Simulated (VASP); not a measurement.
# AlNi in VASP: further runs

Runs on AlNi. Level: LDA. Tasks: single point, relaxation of cell and atoms.

Program: VASP 6.6.1. These are calculated values, not measurements. Logs are shortened: lines on timing, memory, paths and dates and some standing lists are left out, and cuts for length are marked.

### Step 1. The cell of the first run

The structure is cubic, space group Pm-3m (No. 221). Conventional cell: a = 2.833 Å, b = 2.833 Å, c = 2.833 Å, α = 90.00°, β = 90.00°, γ = 90.00°. Within 3.2 Å of Al (site symmetry m-3m) lie 8 Ni at 2.45 Å and 6 Al at 2.83 Å. Ni (site symmetry m-3m) has 8 Al at 2.45 Å and 6 Ni at 2.83 Å within 3.2 Å.

### Step 2. Single point, LDA

Input file INCAR:

```
PREC     = Accurate       # precision mode
ENCUT    = 600            # plane-wave cutoff, eV
EDIFF    = 1E-6           # SCF threshold, eV
ISMEAR   = -1             # smearing method
SIGMA    = 0.15           # smearing width, eV
LREAL    = False          # projectors in reciprocal space
LASPH    = True           # aspherical terms in the spheres
NELM     = 120            # most SCF steps
ALGO     = Normal         # electronic algorithm
ISIF     = 2              # what is computed and relaxed
LWAVE    = False          # write WAVECAR
LCHARG   = False          # write CHGCAR
GGA      = CA             # functional
NBANDS   = 14             # bands
GGA_COMPAT= False
```

Input file KPOINTS:

```
Automatic mesh
0
Gamma
  16 16 16
```

Input file POSCAR:

```
AlNi
1.0
    2.0034525913     -2.0034512374      0.0000000000
    2.0034525913      2.0034512374      0.0000000000
    0.0000000000      0.0000000000      2.8333467549
Al Ni
1 1
Direct
    0.0000000000      0.0000000000      0.0000000000
    0.5000000000      0.5000000000      0.5000000000
```

Potentials or basis: VASP PAW LDA potentials, release 64 (Al, Ni).

On the command line:

```console
> cat potpaw_LDA.64/Al/POTCAR potpaw_LDA.64/Ni/POTCAR > POTCAR
> mpirun -np 1 vasp_std > vasp.out
```

OUTCAR:

```text
PREC = Accurate
   ENCUT = 600
   EDIFF = 1E-6
   ISMEAR = -1
   LREAL = False
   LASPH = True
   NELM = 120
   ISIF = 2
   GGA = CA

 ion  position               nearest neighbor table
   1  0.000  0.000  0.000-   2 2.45   2 2.45   2 2.45   2 2.45   2 2.45   2 2.45   2 2.45   2 2.45

   2  0.500  0.500  0.500-   1 2.45   1 2.45   1 2.45   1 2.45   1 2.45   1 2.45   1 2.45   1 2.45

  LATTYP: Found a simple tetragonal cell.
 ALAT       =     2.8333088688
 C/A-ratio  =     1.0000133717

  Lattice vectors:

 A1 = (   2.0034525913,  -2.0034512374,   0.0000000000)
 A2 = (   2.0034525913,   2.0034512374,   0.0000000000)
 A3 = (   0.0000000000,   0.0000000000,   2.8333467549)

Analysis of symmetry for initial positions (statically):
=====================================================================
 Subroutine PRICEL returns:
 Original cell was already a primitive cell.

 Routine SETGRP: Setting up the symmetry group for a
 simple tetragonal supercell.

 Subroutine GETGRP returns: Found 16 space group operations
 (whereof 16 operations were pure point group operations)
 out of a pool of 16 trial point group operations.

The static configuration has the point symmetry D_4h.

Analysis of symmetry for dynamics (positions and initial velocities):
=====================================================================
 Subroutine PRICEL returns:
 Original cell was already a primitive cell.

 Routine SETGRP: Setting up the symmetry group for a
 simple tetragonal supercell.

 Subroutine GETGRP returns: Found 16 space group operations
 (whereof 16 operations were pure point group operations)
 out of a pool of 16 trial point group operations.

The dynamic configuration has the point symmetry D_4h.

 Subroutine INISYM returns: Found 16 space group operations
 (whereof 16 operations are pure point group operations),
 and found     1 'primitive' translations

----------------------------------------------------------------------------------------

                                     Primitive cell

  volume of cell :      22.7451

  direct lattice vectors                    reciprocal lattice vectors
     2.003452591 -2.003451237  0.000000000     0.249569170 -0.249569338  0.000000000
     2.003452591  2.003451237  0.000000000     0.249569170  0.249569338  0.000000000
     0.000000000  0.000000000  2.833346755     0.000000000  0.000000000  0.352939505

  length of vectors
     2.833308869  2.833308869  2.833346755     0.352944224  0.352944224  0.352939505

  position of ions in fractional coordinates (direct lattice)
     0.000000000  0.000000000  0.000000000
     0.500000000  0.500000000  0.500000000

  ion indices of the primitive-cell ions
   primitive index   ion index
                 1           1
                 2           2

----------------------------------------------------------------------------------------

 KPOINTS: Automatic mesh

Automatic generation of k-mesh.
 Grid dimensions read from file:
 generate k-points for:   16   16   16

 Generating k-lattice:

  Cartesian coordinates                     Fractional coordinates (reciprocal lattice)
     0.015598073 -0.015598084  0.000000000     0.062500000  0.000000000  0.000000000
     0.015598073  0.015598084  0.000000000     0.000000000  0.062500000  0.000000000
     0.000000000  0.000000000  0.022058719     0.000000000  0.000000000  0.062500000

  Length of vectors
     0.022059014  0.022059014  0.022058719

  Shift w.r.t. Gamma in fractional coordinates (k-lattice)
     0.000000000  0.000000000  0.000000000

 Subroutine IBZKPT returns following result:
 ===========================================

 Found    405 irreducible k-points:

 Following reciprocal coordinates:
            Coordinates               Weight
  0.000000  0.000000  0.000000      1.000000
  0.062500  0.000000  0.000000      4.000000
  0.125000  0.000000  0.000000      4.000000
  0.187500  0.000000  0.000000      4.000000
  0.250000  0.000000  0.000000      4.000000
  0.312500  0.000000  0.000000      4.000000
[... 16 lines left out ...]
  0.437500  0.125000  0.000000      8.000000
  0.500000  0.125000  0.000000      4.000000
 [... further k-points ...]
   k-points           NKPTS =    405   k-points in BZ     NKDIM =    405   number of bands    NBANDS=     14
   number of dos      NEDOS =    301   number of ions     NIONS =      2
   total plane-waves  NPLWV =  13824
   dimension x,y,z NGX =    24 NGY =   24 NGZ =   24
   dimension x,y,z NGXF=    48 NGYF=   48 NGZF=   48
   ions per type =               1   1
   NGX,Y,Z   is equivalent  to a cutoff of  14.08, 14.08, 14.08 a.u.
   NGXF,Y,Z  is equivalent  to a cutoff of  28.16, 28.16, 28.16 a.u.
 SYSTEM =  unknown system
   PREC   = accura    normal or accurate (medium, high low for compatibility)
   ISTART =      0    job   : 0-new  1-cont  2-samecut
   ICHARG =      2    charge: 1-file 2-atom 10-const
   ISPIN  =      1    spin polarized calculation?
   LNONCOLLINEAR =      F non collinear calculations
   LSORBIT =      F    spin-orbit coupling
   LASPH  =      T    aspherical Exc in radial PAW
   ENCUT  =  600.0 eV  44.10 Ry    6.64 a.u.   5.66  5.66  5.66*2*pi/ulx,y,z
   NELM   =    120;   NELMIN=  2; NELMDL= -5     # of ELM steps
   EDIFF  = 0.1E-05   stopping-criterion for ELM
   LREAL  =      F    real-space projection
   EDIFFG = 0.1E-04   stopping-criterion for IOM
   NSW    =      0    number of steps for IOM
   IBRION =     -1    ionic relax: 0-MD 1-quasi-New 2-CG
   NFREE  =      0    steps in history (QN), initial steepest desc. (CG)
   ISIF   =      2    stress and relaxation
   ISYM   =      2    0-nonsym 1-usesym 2-fastsym
   POTIM  = 0.5000    time-step for ionic-motion
   TEBEG  =    0.0;   TEEND  =   0.0 temperature during run
   PSTRESS=    0.0 pullay stress
   NELECT =      13.0000    total number of electrons
   NUPDOWN=      -1.0000    fix difference up-down
   EMIN   =  10.00;   EMAX   =-10.00  energy-range for DOS
   EFERMI =   0.00;   METHOD = LEGACY
   ISMEAR =    -1;   SIGMA  =   0.15  broadening in eV -4-tet -1-fermi 0-gaus
   EFERMI_NEDOS =   21; number of points for ismear=-14 and -15
   IALGO  =     38    algorithm
   IMIX   =      4    mixing-type and parameters
     AMIX     =   0.40;   BMIX     =  1.00
     AMIX_MAG =   1.60;   BMIX_MAG =  1.00
  volume/ion in A,a.u.               =      11.37        76.75
  Fermi-wavevector in a.u.,A,eV,Ry     =   1.358606  2.567392 25.113761  1.845809
  Thomas-Fermi vector in A             =   2.485425
   LORBIT       =      0    0 simple, 1 ext, 2 COOP (PROOUT), +10 PAW based schemes
   GGA     = CA    functional components
   LHFCALC =     F    Hartree Fock is set to
   AEXX    =    0.0000 exact exchange contribution
   IVDW    =     0    specifies the selected vdW correction
   LEPSILON=     F    determine dielectric tensor
   LRPA    =     F    only Hartree local field effects (RPA)
 non-spin polarized calculation
  energy-cutoff  :      600.00
  volume of cell :       22.75
 maximum number of plane-waves:       776
 NGX is ok and might be reduce to    24

 number of electron      12.9999994 magnetization

 Free energy of the ion-electron system (eV)
  ---------------------------------------------------
  ext. energy  EPLUGINS =         0.00000000
  ---------------------------------------------------
  free energy    TOTEN  =       -12.22563160 eV

  energy without entropy =      -12.16656300  energy(sigma->0) =      -12.19609730

 E-fermi :  10.4495     XC(G=0): -12.5465

 val. band max:       10.4477253824   @ k =   0.5000   0.3750   0.3750
 cond. band min:      10.4699020520   @ k =   0.0000   0.0000   0.3125
 fundamental gap:      0.0221766696
 Fermi energy:        10.4494565397

 k-point     1 :       0.0000    0.0000    0.0000
  band No.  band energies     occupation
      1      -1.0255      2.00000
      2       6.9232      2.00000
      3       6.9232      2.00000
      4       8.7445      1.99998
      5       8.7445      1.99998
      6       8.7446      1.99998
      7      16.1108      0.00000
      8      16.1113      0.00000
      9      16.1113      0.00000
     10      18.8093      0.00000
     11      18.8094      0.00000
     12      24.9038      0.00000
     13      31.8175      0.00000
     14      31.8178      0.00000

 k-point     2 :       0.0625    0.0000    0.0000
  band No.  band energies     occupation
      1      -0.9510      2.00000
      2       6.9200      2.00000
      3       6.9412      2.00000
      4       8.7109      1.99998
      5       8.7110      1.99998
      6       8.7482      1.99998
      7      15.3068      0.00000
      8      16.2093      0.00000
      9      16.2098      0.00000
     10      18.8106      0.00000
     11      19.5458      0.00000
     12      25.1531      0.00000
     13      30.9623      0.00000
     14      30.9626      0.00000

 k-point     3 :       0.1250    0.0000    0.0000
  band No.  band energies     occupation
      1      -0.7284      2.00000
      2       6.8968      2.00000
      3       6.9930      2.00000
      4       8.6180      1.99999
      5       8.6181      1.99999
      6       8.7586      1.99997
      7      13.8955      0.00000
      8      16.4972      0.00000
      9      16.4977      0.00000
     10      18.8144      0.00000
     11      20.7214      0.00000
     12      25.9400      0.00000
     13      29.4563      0.00000
     14      29.4567      0.00000
[... 324 lines left out ...]
 k-point    23 :       0.4375    0.1250    0.0000
  band No.  band energies     occupation
      1       2.6765      2.00000
      2       4.5740      2.00000
      3       7.4615      2.00000
      4       7.9508      2.00000
      5       8.0430      2.00000
      6       8.7287      1.99998
      7       9.7913      1.97544
      8      17.1272      0.00000
      9      18.9942      0.00000
     10      20.3909      0.00000
     11      22.1024      0.00000
     12      22.6895      0.00000
     13      26.1408      0.00000
     14      27.0792      0.00000

 k-point    24 :       0.5000    0.1250    0.0000
  band No.  band energies     occupation
      1       3.5347      2.00000
      2       3.6883      2.00000
      3       7.4922      2.00000
      4       7.9277      2.00000
      5       8.0187      2.00000
      6       8.7328      1.99998
      7       9.7141      1.98525
      8      17.5865      0.00000
      9      18.5478      0.00000
     10      21.1163      0.00000
     11      21.8704      0.00000
     12      22.0327      0.00000
     13      26.3702      0.00000
     14      26.9388      0.00000

 [... further k-points ...]

------------------------ aborting loop because EDIFF is reached ----------------------------------------

  FORCE on cell =-STRESS in cart. coord.  units (eV):
  Direction    XX          YY          ZZ          XY          YZ          ZX
  --------------------------------------------------------------------------------------
  -------------------------------------------------------------------------------------
  Total        0.0473698      0.0473697      0.0472269      0.0000000      0.0000000      0.0000000
  in kB        3.3367547      3.3367502      3.3266913      0.0000000      0.0000000      0.0000000
  external PRESSURE =       3.3333987 kB  Pullay stress =       0.0000000 kB

 VOLUME and BASIS-vectors are now :
 -----------------------------------------------------------------------------
  energy-cutoff  :      600.00
  volume of cell :       22.75
      direct lattice vectors                 reciprocal lattice vectors
     2.003452591 -2.003451237  0.000000000     0.249569170 -0.249569338  0.000000000
     2.003452591  2.003451237  0.000000000     0.249569170  0.249569338  0.000000000
     0.000000000  0.000000000  2.833346755     0.000000000  0.000000000  0.352939505

 POSITION                                       TOTAL-FORCE (eV/Angst)
 -----------------------------------------------------------------------------------
      0.00000      0.00000      0.00000        -0.000000      0.000000      0.000000
      2.00345      0.00000      1.41667         0.000000     -0.000000      0.000000
 -----------------------------------------------------------------------------------
    total drift:                                0.000000     -0.000000     -0.000000

  FREE ENERGIE OF THE ION-ELECTRON SYSTEM (eV)
  ---------------------------------------------------
  free  energy   TOTEN  =       -12.2256316021 eV

  energy  without entropy=      -12.1665629955  energy(sigma->0) =      -12.19609730
```

It took 100 s on 1 thread of Oxide Virtual Turin-like, shared host; peak memory 0.23 GiB.

What came out:

```
Free energy            : -12.2256 eV
Pressure               : 0.3 GPa
Band gap on the k mesh : zero (an odd number of electrons rules out a gap without spin polarisation)
```

Levels at points of the mesh, in eV from the Fermi level:
```csv
k point,band 5,band 6,band 7,band 8,band 9,band 10
"(0.00, 0.00, 0.00)",-1.70,-1.70,5.66,5.66,5.66,8.36
"(0.50, 0.00, 0.00)",-2.46,-1.61,-0.73,8.40,10.21,10.21
"(0.50, 0.50, 0.00)",-2.28,-2.28,-1.14,1.52,2.69,12.67
"(0.00, 0.00, 0.50)",-2.46,-1.61,-0.73,8.40,10.21,10.21
"(0.50, 0.00, 0.50)",-2.28,-2.28,-1.14,1.52,2.69,12.67
"(0.50, 0.50, 0.50)",-1.11,1.97,1.97,1.97,4.03,4.69
```

### Step 3. Relaxation of cell and atoms, LDA

Input file INCAR:

```
SYSTEM = AlNi
  ALGO = Normal
  EDIFF = 1E-7
  EDIFFG = -0.001
  ENCUT = 600
  GGA_COMPAT = .FALSE.
  IBRION = 2
  ISIF = 3
  ISMEAR = -1
  LASPH = .TRUE.
  LCHARG = .FALSE.
  LREAL = .FALSE.
  LWAVE = .FALSE.
  NELM = 120
  NELMIN = 4
  NSW = 80
  PREC = Accurate
  SIGMA = 0.15
```

Input file KPOINTS:

```
k-points
0
G
  16 16 16
  0 0 0
```

Input file POSCAR:

```
AlNi
1.0
    2.0002936820     -2.0003215682      0.0000000000
    2.0002936820      2.0003215682      0.0000000000
    0.0000000000      0.0000000000      2.8396417507
Al Ni
1 1
Direct
    0.0000000000      0.0000000000      0.0000000000
    0.5000000000      0.5000000000      0.5000000000
```

Potentials or basis: VASP PAW LDA potentials, release 64 (Al, Ni).

On the command line:

```console
> cat potpaw_LDA.64/Al/POTCAR potpaw_LDA.64/Ni/POTCAR > POTCAR
> mpirun -np 1 vasp_std > vasp.out
```

Wall time 6.7 min (1 thread of Oxide Virtual Turin-like, shared host); peak memory 0.29 GiB.

The run converged. Its results:

```yaml
Free_energy: -12.2257 eV
Relaxed_volume: 11.39 Å³/atom
Relaxed_cell: a = 2.835 Å, b = 2.835 Å, c = 2.835 Å, α = 90.00°, β = 90.00°, γ = 90.00°
Space_group_after_relaxing_to_0.1_Å: Pm-3m (No. 221)
Energy_gained_by_relaxing: 0.1 meV/atom
Ionic_steps: 6
Pressure_after_relaxing: 0.0 GPa
Band_gap_on_the_k_mesh: zero (an odd number of electrons rules out a gap without spin polarisation)
```

Step by step:
```tsv
step	energy change (eV)	largest force (eV/Å)	pressure (GPa)	volume (Å³)
1	0.0000	0.0000	0.44	22.72
2	-0.0001	0.0000	-0.38	22.83
3	-0.0001	0.0000	-0.05	22.79
4	-0.0001	0.0000	-0.03	22.78
5	-0.0001	0.0000	-0.01	22.78
6	-0.0001	0.0000	-0.01	22.78
```

Final structure:
```yaml
crystal:
  lattice:
    - [2.00452, -2.00449, 0.00000]
    - [2.00452, 2.00449, 0.00000]
    - [0.00000, 0.00000, 2.83482]
  atoms:
    - { symbol: Al, position: [0.00000, 0.00000, 0.00000] }
    - { symbol: Ni, position: [0.50000, 0.50000, 0.50000] }
```

Levels at points of the mesh, in eV from the Fermi level:
| k point | band 5 | band 6 | band 7 | band 8 | band 9 | band 10 |
| --- | --- | --- | --- | --- | --- | --- |
| (0.00, 0.00, 0.00) | -1.70 | -1.70 | 5.65 | 5.65 | 5.65 | 8.35 |
| (0.50, 0.00, 0.00) | -2.45 | -1.60 | -0.73 | 8.40 | 10.20 | 10.20 |
| (0.50, 0.50, 0.00) | -2.28 | -2.28 | -1.14 | 1.52 | 2.68 | 12.66 |
| (0.00, 0.00, 0.50) | -2.45 | -1.60 | -0.73 | 8.40 | 10.20 | 10.20 |
| (0.50, 0.00, 0.50) | -2.28 | -2.28 | -1.14 | 1.52 | 2.68 | 12.66 |
| (0.50, 0.50, 0.50) | -1.10 | 1.97 | 1.97 | 1.97 | 4.01 | 4.68 |

Spin polarisation is off, so any magnetic state and its effect on volume and gap are missing.

The gap in the log of VASP goes by the Fermi energy; the results here count the filled bands.